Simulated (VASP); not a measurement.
Set up this calculation in VASP 6.6.1, as the native input.

```
Task                   : single point
Functional             : PBEsol
Potentials or basis    : VASP PAW PBE potentials, release 64 (W_sv, Te)
Cutoff                 : 500 eV
k mesh                 : 12 × 12 × 12
Occupations            : gaussian, width 0.1 eV
Spin                   : no spin polarisation
Dipole correction      : no
Further INCAR settings : ALGO = Normal; EDIFF = 1e-06; NBANDS = 17
```

The structure of TeW lies in POSCAR:

```
TeW
1.0
    0.0000000000      3.0639728675      3.0639728675
    3.0639728675      0.0000000000      3.0639728675
    3.0639728675      3.0639728675      0.0000000000
W Te
1 1
Direct
    0.0000000000      0.0000000000      0.0000000000
    0.2500000000      0.2500000000      0.2500000000
```

The input as run:

INCAR

```
SYSTEM = TeW
PREC     = Accurate       ! precision mode
ENCUT    = 500            ! plane-wave cutoff, eV
EDIFF    = 1E-6           ! SCF threshold, eV
ISMEAR   = 0              ! smearing method
SIGMA    = 0.1            ! smearing width, eV
LREAL    = .False.        ! projectors in reciprocal space
LASPH    = .True.         ! aspherical terms in the spheres
NELM     = 120            ! most SCF steps
ALGO     = Normal         ! electronic algorithm
ISIF     = 2              ! what is computed and relaxed
LWAVE    = .False.        ! write WAVECAR
LCHARG   = .False.        ! write CHGCAR
GGA      = PS             ! functional
NBANDS   = 17             ! bands
GGA_COMPAT= .False.
```

KPOINTS

```
regular mesh
0
Gamma
  12 12 12
  0 0 0
```

Potentials or basis: VASP PAW PBE potentials, release 64 (W_sv, Te).

Run with:

```console
$ cat potpaw_PBE.64/W_sv/POTCAR potpaw_PBE.64/Te/POTCAR > POTCAR
$ mpirun -np 1 vasp_std > vasp.out
```

Results of the run:

```
Pressure               : -4.6 GPa
Band gap on the k mesh : zero (bands 10 and 11 overlap by 0.25 eV)
```

Caveat: the cell stands under tension; the PAW data sets were made with another functional, which shifts forces and pressure a little; spin-orbit coupling is left out, which moves the levels of the heavy elements.

Wall time 35 s on 1 thread of Intel Xeon 8481C (shared host), peak memory 0.22 GiB.
